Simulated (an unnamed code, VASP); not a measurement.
**One calculation of Mo, two programs**

INCAR

```
SYSTEM = Mo
PREC     = Accurate       ! precision mode
ENCUT    = 600            ! plane-wave cutoff, eV
EDIFF    = 1E-6           ! SCF threshold, eV
ISMEAR   = 0              ! smearing method
SIGMA    = 0.1            ! smearing width, eV
LREAL    = .FALSE.        ! projectors in reciprocal space
LASPH    = .TRUE.         ! aspherical terms in the spheres
NELM     = 100            ! most SCF steps
ALGO     = Fast           ! electronic algorithm
ISIF     = 3              ! what is computed and relaxed
LWAVE    = .FALSE.        ! write WAVECAR
LCHARG   = .FALSE.        ! write CHGCAR
GGA      = CA             ! functional
IBRION   = 2              ! ionic algorithm
NSW      = 100            ! ionic steps
EDIFFG   = -0.002         ! ionic threshold
```

KPOINTS

```
Automatic mesh
0
G
  16 16 16
  0 0 0
```

The input POSCAR:

```
Mo
1.0
   -1.5561832920      1.5561832920      1.5561832920
    1.5561832920     -1.5561832920      1.5561832920
    1.5561832920      1.5561832920     -1.5561832920
Mo
1
Direct
    0.0000000000      0.0000000000      0.0000000000
```

Input for the unnamed code:

```yaml
crystal:
  lattice:
    - [-1.5561832938, 1.5561832938, 1.5561832938]
    - [1.5561832938, -1.5561832938, 1.5561832938]
    - [1.5561832938, 1.5561832938, -1.5561832938]
  atoms:
    - { symbol: Mo, position: [0.0, 0.0, 0.0] }
basis:
  ecutwfc: 420
kpoints:
  mp_grid: { grid: [16, 16, 16] }
hamiltonian:
  xc: lda
  pseudopotentials: { kind: paw, paw: { folder: soft_1 } }
scf:
  occupations: { method: gaussian, width: 0.1 }
output:
  forces: true
  stress: true
  eigenvalues: true
  write_density: true
  write_potential: true
  elf: true
  volumetric_format: npy
relax:
  adjacent_minimum: "off"
  f_tol: 0.002
  max_steps: 80
  cell: { stress_tol: 0.02 }
```

Alike in both runs: task relaxation of cell and atoms; functional LDA; k mesh 16 × 16 × 16; occupations gaussian, width 0.1 eV; no spin polarisation.

```csv
,VASP,unnamed code
version,VASP 6.6.1,unnamed code
potentials or method,"VASP PAW LDA potentials, release 64 (Mo_sv), cutoff 600 eV","scalar-relativistic, plane waves, PAW"
valence electrons in the cell,14,14
```

|  | VASP | unnamed code | unnamed code less VASP |
| --- | --- | --- | --- |
| gap on the k mesh at the Fermi level, each at its own relaxed structure (eV) | none | none | - |
| relaxed volume (Å³/atom) | 15.11 | 15.05 | -0.056 |
| relaxed cell length with the largest relative difference (Å) | 2.698 | 2.694 | -0.0034 |

LDA's correlation is that of Perdew and Zunger in VASP and of Perdew and Wang (1992) in the unnamed code. A gap of «none» marks a metal or a gap that the smearing closes.

Cost of the runs:

|  | unnamed code | VASP |
| --- | --- | --- |
| wall time | 2.3 s | not given |
| run on | 4 threads | 1 core |
| processor | AMD EPYC 7R43 (Zen 3) | AMD EPYC 7R13 |
| launch command | `dft run input.yaml --threads 4 --pin off --max-ram 10240MiB --backend cpu --events-out ev --progress --plain --runs-dir out` | `mpirun -np 1 vasp_std > vasp.out` |

Each time is that of a single run on a host shared with other jobs, which can slow it. The unnamed code's time covers its whole relaxation, of 4 steps. The unnamed code was a development build.
